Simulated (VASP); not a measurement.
Set up this calculation in VASP 6.6.1, as the native input.

```
Task                   : single point
Functional             : PBE
Potentials or basis    : VASP PAW PBE potentials, release 64 (K_sv, H)
Cutoff                 : 400 eV
k mesh                 : 2 × 2 × 2, shifted
Occupations            : gaussian, width 0.1 eV
Spin                   : no spin polarisation
Dipole correction      : no
Further INCAR settings : ALGO = Normal; EDIFF = 1e-06; NBANDS = 86
```

The structure of K16H (a cell with a defect) lies in POSCAR:

```
K16H
1.0
   10.5652584730      0.0000000000      0.0000000000
    0.0000000000     10.5652584730      0.0000000000
    0.0000000000      0.0000000000     10.5652584730
K H
16 1
Direct
    0.0347236181     -0.0004871627      0.0000207283
    0.4653372194     -0.0005213313      0.0000229999
   -0.0137946459      0.5190649158      0.0002589620
    0.0131891709      0.0131742163      0.4999792493
    0.2500146122      0.2504871042      0.2154992238
    0.5138074959      0.5190898087      0.0002638837
    0.4868144034      0.0131536772      0.4999755580
    0.7499915899      0.2384470769      0.2359890207
   -0.0064561601      0.4808047066      0.4999000274
    0.2499913283      0.7327921054      0.2650716030
    0.2500162213      0.2513135866      0.7836379982
    0.5064604916      0.4808242991      0.4998969039
    0.7500093841      0.7693569467      0.2574060073
    0.7499871414      0.2386501955      0.7641131564
    0.2499948304      0.7327787597      0.7352667254
    0.7500051248      0.7691770174      0.7427606263
    0.2499971020      0.1258356342     -0.0006452279
```

The input as run:

INCAR

```
SYSTEM = K16H
ALGO = Normal
EDIFF = 1E-6
ENCUT = 400
GGA = PE
GGA_COMPAT = .FALSE.
ISIF = 2
ISMEAR = 0
LASPH = .TRUE.
LCHARG = .TRUE.
LELF = .TRUE.
LREAL = .FALSE.
LVHAR = .TRUE.
LWAVE = .FALSE.
NBANDS = 86
NELM = 120
PREC = Accurate
SIGMA = 0.1
```

KPOINTS

```
Automatic mesh
0
Gamma
  2 2 2
  0.5 0.5 0.5
```

Potentials or basis: VASP PAW PBE potentials, release 64 (K_sv, H).

Run with:

```sh
$ cat potpaw_PBE.64/K_sv/POTCAR potpaw_PBE.64/H/POTCAR > POTCAR
$ mpirun -np 1 vasp_std > vasp.out
```

Results of the run:

```yaml
Pressure: 0.0 GPa
Largest_force: 0.007 eV/Å
Band_gap_on_the_k_mesh: zero (an odd number of electrons rules out a gap without spin polarisation)
```

It took 4.7 min on 1 thread of Intel(R) Xeon(R) 6975P-C (Granite Rapids), with other jobs on the host, peak memory 0.73 GiB.
